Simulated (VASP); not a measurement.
# Sr (Fm-3m) in VASP: further runs

Sr is run at these levels: PBEsol; tasks: single point.

Program: VASP 6.6.1. These are calculated values, not measurements. Logs are shortened: lines on timing, memory, paths and dates and some standing lists are left out, and cuts for length are marked.

## Step 1: The cell of the first run

The structure is cubic, space group Fm-3m (No. 225). Conventional cell: a = 6.067 Å, b = 6.067 Å, c = 6.067 Å, α = 90.00°, β = 90.00°, γ = 90.00°. Within 5.6 Å of Sr (site symmetry m-3m) lie 12 Sr at 4.29 Å.

## Step 2: Single point, PBEsol

The input, INCAR:

```
SYSTEM = Sr
PREC = Accurate
ENCUT = 520
EDIFF = 1E-7
ISMEAR = 0
SIGMA = 0.1
LREAL = .FALSE.
LASPH = .TRUE.
NELM = 100
ALGO = Normal
ISIF = 2
LWAVE = .FALSE.
LCHARG = .TRUE.
GGA = PS
LELF = .TRUE.
LVHAR = .TRUE.
NBANDS = 11
```

The input, KPOINTS:

```
regular mesh
0
G
  6 6 6
  0 0 0
```

The input, POSCAR:

```
Sr
1.0
    0.0000000000      3.0336031300      3.0336031300
    3.0336031300      0.0000000000      3.0336031300
    3.0336031300      3.0336031300      0.0000000000
Sr
1
Direct
    0.0000000000      0.0000000000      0.0000000000
```

Potentials or basis: VASP PAW PBE potentials, release 64 (Sr_sv).

The run is started by

```console
> cat potpaw_PBE.64/Sr_sv/POTCAR > POTCAR
> mpirun -np 1 vasp_std > vasp.out
```

OUTCAR:

```text
SYSTEM = Sr
   PREC = Accurate
   ENCUT = 520
   EDIFF = 1E-7
   ISMEAR = 0
   LREAL = .FALSE.
   LASPH = .TRUE.
   NELM = 100
   ISIF = 2
   GGA = PS

 ion  position               nearest neighbor table
   1  0.000  0.000  0.000-

  LATTYP: Found a face centered cubic cell.
 ALAT       =     6.0672062600

  Lattice vectors:

 A1 = (   0.0000000000,   3.0336031300,   3.0336031300)
 A2 = (   3.0336031300,   0.0000000000,   3.0336031300)
 A3 = (   3.0336031300,   3.0336031300,   0.0000000000)

Analysis of symmetry for initial positions (statically):
=====================================================================
 Subroutine PRICEL returns:
 Original cell was already a primitive cell.

 Routine SETGRP: Setting up the symmetry group for a
 face centered cubic supercell.

 Subroutine GETGRP returns: Found 48 space group operations
 (whereof 48 operations were pure point group operations)
 out of a pool of 48 trial point group operations.

The static configuration has the point symmetry O_h .

Analysis of symmetry for dynamics (positions and initial velocities):
=====================================================================
 Subroutine PRICEL returns:
 Original cell was already a primitive cell.

 Routine SETGRP: Setting up the symmetry group for a
 face centered cubic supercell.

 Subroutine GETGRP returns: Found 48 space group operations
 (whereof 48 operations were pure point group operations)
 out of a pool of 48 trial point group operations.

The dynamic configuration has the point symmetry O_h .

 Subroutine INISYM returns: Found 48 space group operations
 (whereof 48 operations are pure point group operations),
 and found     1 'primitive' translations

----------------------------------------------------------------------------------------

                                     Primitive cell

  volume of cell :      55.8350

  direct lattice vectors                    reciprocal lattice vectors
     0.000000000  3.033603130  3.033603130    -0.164820505  0.164820505  0.164820505
     3.033603130  0.000000000  3.033603130     0.164820505 -0.164820505  0.164820505
     3.033603130  3.033603130  0.000000000     0.164820505  0.164820505 -0.164820505

  length of vectors
     4.290162689  4.290162689  4.290162689     0.285477489  0.285477489  0.285477489

  position of ions in fractional coordinates (direct lattice)
     0.000000000  0.000000000  0.000000000

  ion indices of the primitive-cell ions
   primitive index   ion index
                 1           1

----------------------------------------------------------------------------------------

 KPOINTS: regular mesh

Automatic generation of k-mesh.
 Grid dimensions read from file:
 generate k-points for:    6    6    6

 Generating k-lattice:

  Cartesian coordinates                     Fractional coordinates (reciprocal lattice)
    -0.027470084  0.027470084  0.027470084     0.166666667  0.000000000  0.000000000
     0.027470084 -0.027470084  0.027470084     0.000000000  0.166666667  0.000000000
     0.027470084  0.027470084 -0.027470084     0.000000000  0.000000000  0.166666667

  Length of vectors
     0.047579581  0.047579581  0.047579581

  Shift w.r.t. Gamma in fractional coordinates (k-lattice)
     0.000000000  0.000000000  0.000000000

 Subroutine IBZKPT returns following result:
 ===========================================

 Found     16 irreducible k-points:

 Following reciprocal coordinates:
            Coordinates               Weight
  0.000000  0.000000  0.000000      1.000000
  0.166667  0.000000  0.000000      8.000000
  0.333333  0.000000  0.000000      8.000000
  0.500000  0.000000  0.000000      4.000000
  0.166667  0.166667  0.000000      6.000000
  0.333333  0.166667  0.000000     24.000000
[... 8 lines left out ...]
 -0.333333  0.333333  0.166667     24.000000
 -0.333333  0.500000  0.166667     12.000000
   k-points           NKPTS =     16   k-points in BZ     NKDIM =     16   number of bands    NBANDS=     11
   number of dos      NEDOS =    301   number of ions     NIONS =      1
   total plane-waves  NPLWV =  32768
   dimension x,y,z NGX =    32 NGY =   32 NGZ =   32
   dimension x,y,z NGXF=    64 NGYF=   64 NGZF=   64
   ions per type =               1
   NGX,Y,Z   is equivalent  to a cutoff of  12.40, 12.40, 12.40 a.u.
   NGXF,Y,Z  is equivalent  to a cutoff of  24.80, 24.80, 24.80 a.u.
 SYSTEM =  Sr
   PREC   = accura    normal or accurate (medium, high low for compatibility)
   ISTART =      0    job   : 0-new  1-cont  2-samecut
   ICHARG =      2    charge: 1-file 2-atom 10-const
   ISPIN  =      1    spin polarized calculation?
   LNONCOLLINEAR =      F non collinear calculations
   LSORBIT =      F    spin-orbit coupling
   LASPH  =      T    aspherical Exc in radial PAW
   ENCUT  =  520.0 eV  38.22 Ry    6.18 a.u.   7.98  7.98  7.98*2*pi/ulx,y,z
   NELM   =    100;   NELMIN=  2; NELMDL= -5     # of ELM steps
   EDIFF  = 0.1E-06   stopping-criterion for ELM
   LREAL  =      F    real-space projection
   EDIFFG = 0.1E-05   stopping-criterion for IOM
   NSW    =      0    number of steps for IOM
   IBRION =     -1    ionic relax: 0-MD 1-quasi-New 2-CG
   NFREE  =      0    steps in history (QN), initial steepest desc. (CG)
   ISIF   =      2    stress and relaxation
   ISYM   =      2    0-nonsym 1-usesym 2-fastsym
   POTIM  = 0.5000    time-step for ionic-motion
   TEBEG  =    0.0;   TEEND  =   0.0 temperature during run
   PSTRESS=    0.0 pullay stress
   NELECT =      10.0000    total number of electrons
   NUPDOWN=      -1.0000    fix difference up-down
   EMIN   =  10.00;   EMAX   =-10.00  energy-range for DOS
   EFERMI =   0.00;   METHOD = LEGACY
   ISMEAR =     0;   SIGMA  =   0.10  broadening in eV -4-tet -1-fermi 0-gaus
   EFERMI_NEDOS =   21; number of points for ismear=-14 and -15
   IALGO  =     38    algorithm
   IMIX   =      4    mixing-type and parameters
     AMIX     =   0.40;   BMIX     =  1.00
     AMIX_MAG =   1.60;   BMIX_MAG =  1.00
  volume/ion in A,a.u.               =      55.83       376.79
  Fermi-wavevector in a.u.,A,eV,Ry     =   0.922797  1.743833 11.586094  0.851554
  Thomas-Fermi vector in A             =   2.048363
   LORBIT       =      0    0 simple, 1 ext, 2 COOP (PROOUT), +10 PAW based schemes
   GGA     = PS    functional components
   LHFCALC =     F    Hartree Fock is set to
   AEXX    =    0.0000 exact exchange contribution
   IVDW    =     0    specifies the selected vdW correction
   LEPSILON=     F    determine dielectric tensor
   LRPA    =     F    only Hartree local field effects (RPA)
 non-spin polarized calculation
 Gauss-broadening in eV      SIGMA  =   0.10
  energy-cutoff  :      520.00
  volume of cell :       55.83
 maximum number of plane-waves:      1524
   NGX = 15   NGY = 15   NGZ = 15

 number of electron      10.0000000 magnetization

 Free energy of the ion-electron system (eV)
  ---------------------------------------------------
  ext. energy  EPLUGINS =         0.00000000
  ---------------------------------------------------
  free energy    TOTEN  =        -1.81123064 eV

  energy without entropy =       -1.79810609  energy(sigma->0) =       -1.80466837

 E-fermi :   1.4431     XC(G=0):  -7.3834

 val. band max:        1.4200350156   @ k =  -0.3333   0.3333   0.1667
 cond. band min:       1.4723283494   @ k =  -0.3333   0.3333   0.1667
 fundamental gap:      0.0522933338
 Fermi energy:         1.4431298251

 k-point     1 :       0.0000    0.0000    0.0000
  band No.  band energies     occupation
      1     -35.1113      2.00000
      2     -17.0159      2.00000
      3     -17.0159      2.00000
      4     -17.0159      2.00000
      5      -2.1894      2.00000
      6       3.7661      0.00000
      7       3.7661      0.00000
      8       3.7661      0.00000
      9       5.2179      0.00000
     10       5.2179      0.00000
     11       8.5149      0.00000

 k-point     2 :       0.1667    0.0000    0.0000
  band No.  band energies     occupation
      1     -35.1081      2.00000
      2     -17.0640      2.00000
      3     -17.0225      2.00000
      4     -17.0225      2.00000
      5      -1.7577      2.00000
      6       3.1843      0.00000
      7       3.9206      0.00000
      8       3.9206      0.00000
      9       5.0492      0.00000
     10       5.0492      0.00000
     11       8.9264      0.00000

 k-point     3 :       0.3333    0.0000    0.0000
  band No.  band energies     occupation
      1     -35.1015      2.00000
      2     -17.1580      2.00000
      3     -17.0354      2.00000
      4     -17.0354      2.00000
      5      -0.6400      2.00000
      6       2.2119      0.00000
      7       3.7870      0.00000
      8       3.7870      0.00000
      9       5.5617      0.00000
     10       5.5617      0.00000
     11       7.5554      0.00000

 k-point     4 :       0.5000    0.0000    0.0000
  band No.  band energies     occupation
      1     -35.0983      2.00000
      2     -17.2040      2.00000
      3     -17.0419      2.00000
      4     -17.0419      2.00000
      5       0.3177      2.00000
      6       1.5020      0.40532
      7       3.6140      0.00000
      8       3.6140      0.00000
      9       6.2491      0.00000
     10       6.2491      0.00000
     11       6.9511      0.00000
[... 127 lines left out ...]
 k-point    14 :       0.5000    0.3333    0.1667
  band No.  band energies     occupation
      1     -35.0972      2.00000
      2     -17.1562      2.00000
      3     -17.0924      2.00000
      4     -17.0581      2.00000
      5       0.2766      2.00000
      6       2.1515      0.00000
      7       2.5986      0.00000
      8       4.4197      0.00000
      9       5.2031      0.00000
     10       6.4915      0.00000
     11       7.2271      0.00000

 k-point    15 :      -0.3333    0.3333    0.1667
  band No.  band energies     occupation
      1     -35.0950      2.00000
      2     -17.1619      2.00000
      3     -17.1151      2.00000
      4     -17.0688      2.00000
      5       1.4200      1.25604
      6       1.4723      0.67966
      7       2.4293      0.00000
      8       4.1090      0.00000
      9       5.6125      0.00000
     10       6.6051      0.00000
     11       6.6734      0.00000

 k-point    16 :      -0.3333    0.5000    0.1667
  band No.  band energies     occupation
      1     -35.0939      2.00000
      2     -17.1662      2.00000
      3     -17.1120      2.00000
      4     -17.0860      2.00000
      5       1.2874      1.97237
      6       1.9199      0.00000
      7       2.2476      0.00000
      8       4.1484      0.00000
      9       6.5521      0.00000
     10       6.6915      0.00000
     11       6.7895      0.00000

------------------------ aborting loop because EDIFF is reached ----------------------------------------

  FORCE on cell =-STRESS in cart. coord.  units (eV):
  Direction    XX          YY          ZZ          XY          YZ          ZX
  --------------------------------------------------------------------------------------
  -------------------------------------------------------------------------------------
  Total       -0.2699770     -0.2699770     -0.2699770      0.0000000      0.0000000      0.0000000
  in kB       -7.7469557     -7.7469557     -7.7469557      0.0000000      0.0000000      0.0000000
  external PRESSURE =      -7.7469557 kB  Pullay stress =       0.0000000 kB

 VOLUME and BASIS-vectors are now :
 -----------------------------------------------------------------------------
  energy-cutoff  :      520.00
  volume of cell :       55.83
      direct lattice vectors                 reciprocal lattice vectors
     0.000000000  3.033603130  3.033603130    -0.164820505  0.164820505  0.164820505
     3.033603130  0.000000000  3.033603130     0.164820505 -0.164820505  0.164820505
     3.033603130  3.033603130  0.000000000     0.164820505  0.164820505 -0.164820505

 POSITION                                       TOTAL-FORCE (eV/Angst)
 -----------------------------------------------------------------------------------
      0.00000      0.00000      0.00000         0.000000      0.000000      0.000000
 -----------------------------------------------------------------------------------
    total drift:                                0.000000      0.000000      0.000000

  FREE ENERGIE OF THE ION-ELECTRON SYSTEM (eV)
  ---------------------------------------------------
  free  energy   TOTEN  =        -1.8112306410 eV

  energy  without entropy=       -1.7981060950  energy(sigma->0) =       -1.80466837
```

It took 11 s on 1 thread of Intel Xeon 8259CL, shared host; peak memory 0.17 GiB.

What came out:

| Quantity | Value |
| --- | --- |
| Free energy | -1.8112 eV |
| Pressure | -0.8 GPa |

Levels at points of the mesh, in eV from the Fermi level:
| k point | band 3 | band 4 | band 5 | band 6 | band 7 | band 8 |
| --- | --- | --- | --- | --- | --- | --- |
| (0.00, 0.00, 0.00) | -18.46 | -18.46 | -3.63 | 2.32 | 2.32 | 2.32 |
| (0.50, 0.00, 0.00) | -18.49 | -18.49 | -1.13 | 0.06 | 2.17 | 2.17 |
| (0.50, 0.50, 0.00) | -18.53 | -18.53 | -0.62 | 0.35 | 1.03 | 4.81 |

Caveat: the PAW data sets were made with another functional, which shifts forces and pressure a little.

## Step 3: Single point, PBEsol

This run uses another cell than the first one, of 51.75 Å³/atom.

The input, INCAR:

```
SYSTEM = Sr
PREC = Accurate
ENCUT = 520
EDIFF = 1E-7
ISMEAR = 0
SIGMA = 0.01
LREAL = .False.
LASPH = .True.
NELM = 80
ALGO = Normal
ISIF = 2
LWAVE = .False.
LCHARG = .False.
GGA = PS
NBANDS = 11
```

The input, KPOINTS:

```
regular mesh
0
Gamma
  10 10 10
  0 0 0
```

The input, POSCAR:

```
Sr
1.0
    0.0000000000      2.9577127210      2.9577127210
    2.9577127210      0.0000000000      2.9577127210
    2.9577127210      2.9577127210      0.0000000000
Sr
1
Direct
    0.0000000000      0.0000000000      0.0000000000
```

Potentials or basis: VASP PAW PBE potentials, release 64 (Sr_sv).

The run is started by

```console
> cat potpaw_PBE.64/Sr_sv/POTCAR > POTCAR
> mpirun -np 1 vasp_std > vasp.out
```

Run time: 21 s. Hardware: 1 thread of Intel Xeon 8259CL, shared host; peak memory 0.18 GiB.

It converged, with:

* Free energy: -1.8386 eV
* Pressure: 0.0 GPa
* Band gap on the k mesh: zero (bands 5 and 6 overlap by 0.02 eV)

Levels at points of the mesh, in eV from the Fermi level:
| k point | band 3 | band 4 | band 5 | band 6 | band 7 | band 8 |
| --- | --- | --- | --- | --- | --- | --- |
| (0.00, 0.00, 0.00) | -18.32 | -18.32 | -3.77 | 2.38 | 2.38 | 2.38 |
| (0.50, 0.00, 0.00) | -18.36 | -18.36 | -1.19 | 0.14 | 2.21 | 2.21 |
| (0.50, 0.50, 0.00) | -18.41 | -18.41 | -0.73 | 0.27 | 1.18 | 5.09 |

Caveat: the PAW data sets were made with another functional, which shifts forces and pressure a little.

## Step 4: Single point, PBEsol

This run uses another cell than the first one, of 51.79 Å³/atom.

The input, INCAR:

```
SYSTEM = Sr
PREC     = Accurate       ! precision mode
ENCUT    = 520            ! plane-wave cutoff, eV
EDIFF    = 1E-6           ! SCF threshold, eV
ISMEAR   = 0              ! smearing method
SIGMA    = 0.1            ! smearing width, eV
LREAL    = .FALSE.        ! projectors in reciprocal space
LASPH    = .TRUE.         ! aspherical terms in the spheres
NELM     = 100            ! most SCF steps
ALGO     = Normal         ! electronic algorithm
ISIF     = 2              ! what is computed and relaxed
LWAVE    = .FALSE.        ! write WAVECAR
LCHARG   = .TRUE.         ! write CHGCAR
GGA      = PS             ! functional
LELF     = .TRUE.         ! ELF
LVHAR    = .TRUE.       
NBANDS   = 11             ! bands
```

The input, KPOINTS:

```
regular mesh
0
G
  12 12 12
  0 0 0
```

The input, POSCAR:

```
Sr
1.0
    0.0000000000      2.9584257833      2.9584257833
    2.9584257833      0.0000000000      2.9584257833
    2.9584257833      2.9584257833      0.0000000000
Sr
1
Direct
    0.0000000000      0.0000000000      0.0000000000
```

The run is started by

```console
> cat potpaw_PBE.64/Sr_sv/POTCAR > POTCAR
> mpirun -np 1 vasp_std > vasp.out
```

It took 24 s on 1 thread of Intel Xeon 8259CL, shared host; peak memory 0.19 GiB.

It converged, with:

```
Free energy            : -1.8425 eV
Pressure               : 0.0 GPa
Band gap on the k mesh : zero (filled and empty bands overlap)
```

Levels at points of the mesh, in eV from the Fermi level:
```
           k point  band 1  band 2  band 3  band 4  band 5  band 6  band 7  band 8  band 9  band 10
(0.00, 0.00, 0.00)  -36.43  -18.32  -18.32  -18.32   -3.76    2.38    2.38    2.38    3.96     3.96
(0.50, 0.00, 0.00)  -36.41  -18.57  -18.35  -18.35   -1.18    0.15    2.22    2.22    5.08     5.08
(0.50, 0.50, 0.00)  -36.41  -18.55  -18.41  -18.41   -0.72    0.27    1.18    5.09    5.41     5.41
```

Caveat: the PAW data sets were made with another functional, which shifts forces and pressure a little.

## Step 5: Summary

| cell | k mesh | smearing | gap on the mesh (eV) | pressure (GPa) |
| --- | --- | --- | --- | --- |
| a = 4.290 Å, angles 60.0°, 1 atom | 6 × 6 × 6 | gaussian 0.1 eV | - | -0.8 |
| a = 4.183 Å, angles 60.0°, 1 atom | 10 × 10 × 10 | gaussian 0.01 eV | none | 0.0 |
| a = 4.184 Å, angles 60.0°, 1 atom | 12 × 12 × 12 | gaussian 0.1 eV | none | 0.0 |

Alike in all rows: task single point; level PBEsol; potentials or basis VASP PAW PBE potentials, release 64 (Sr_sv); no spin polarisation; cutoff (eV) 520.

Caveats: the PAW data sets were made with another functional, which shifts forces and pressure a little.

Total energies depend on the potentials used, so only differences within one code and one set of settings carry meaning.

The gap in the log of VASP goes by the Fermi energy; the results here count the filled bands.